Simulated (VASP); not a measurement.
LiTaBe2N3:

```
Li Ta Be N
1.0
     4.58193    0.00000    0.00000
    -2.29096    3.96807    0.00000
     0.00000    0.00000    4.96265
Li Ta Be N
1 1 2 3
Direct
  0.00000 0.00000 0.50000
  0.00000 0.00000 0.00000
  0.33333 0.66667 0.00000
  0.66667 0.33333 0.00000
  0.50000 0.00000 0.00000
  0.00000 0.50000 0.00000
  0.50000 0.50000 0.00000
```

The cell was generated, and may not be a known phase.

| Property | Result |
| --- | --- |
| Program | VASP 6.6.1 |
| Task | relaxation of cell and atoms |
| Functional | PBE |
| Potentials or basis | VASP PAW PBE potentials, release 64 (Li_sv, Ta_pv, Be, N) |
| Cutoff | 750 eV |
| k mesh | 3 × 3 × 3 |
| Occupations | gaussian, width 0.15 eV |
| Spin | no spin polarisation |

At the start: pressure 47.2 GPa; volume 12.89 Å³/atom.

Q: Where does the relaxation end?

A: Over 8 steps the energy falls by 583.9 meV/atom and the volume is 18.40 Å³/atom (+42.7 %); space group P6/mmm (No. 191, to 0.1 Å) before and after.

The path:
| step | energy change (eV) | largest force (eV/Å) | pressure (GPa) | volume (Å³) |
| --- | --- | --- | --- | --- |
| 1 | 0.0000 | 0.0000 | 47.16 | 90.23 |
| 2 | -1.3557 | 0.0000 | -13.00 | 147.78 |
| 3 | -3.7903 | 0.0000 | 1.02 | 116.64 |
| 4 | -3.7945 | 0.0000 | 1.72 | 115.84 |
| 5 | -3.7947 | 0.0000 | 2.21 | 115.29 |
| 6 | -3.9419 | 0.0000 | 1.47 | 119.03 |
| 7 | -4.0790 | 0.0000 | 0.44 | 126.65 |
| 8 | -4.0871 | 0.0000 | 0.25 | 128.77 |

Final structure:
```
Li Ta Be N
1.0
     5.11768    0.00000    0.00000
    -2.55884    4.43204    0.00000
     0.00000    0.00000    5.67737
Li Ta Be N
1 1 2 3
Direct
  0.00000 0.00000 0.50000
  0.00000 0.00000 0.00000
  0.33333 0.66667 0.00000
  0.66667 0.33333 0.00000
  0.50000 0.00000 0.00000
  0.00000 0.50000 0.00000
  0.50000 0.50000 0.00000
```

Caveat: the k points lie up to 0.47 Å⁻¹ apart in the final cell, too coarse for converged energies and pressures of a metal; the volume moved by over 15 % at a fixed basis, so the end points are rough; an odd number of electrons without spin polarisation forces a metal; a magnetic or distorted state may lie lower.

Cost: the PBE cell relaxation behind this (7 atoms in its input) took 2.8 min of wall time on one MPI rank of Intel Xeon 8481C. Launch command: `mpirun -np 1 vasp_std > vasp.out`. The host was shared with other jobs.
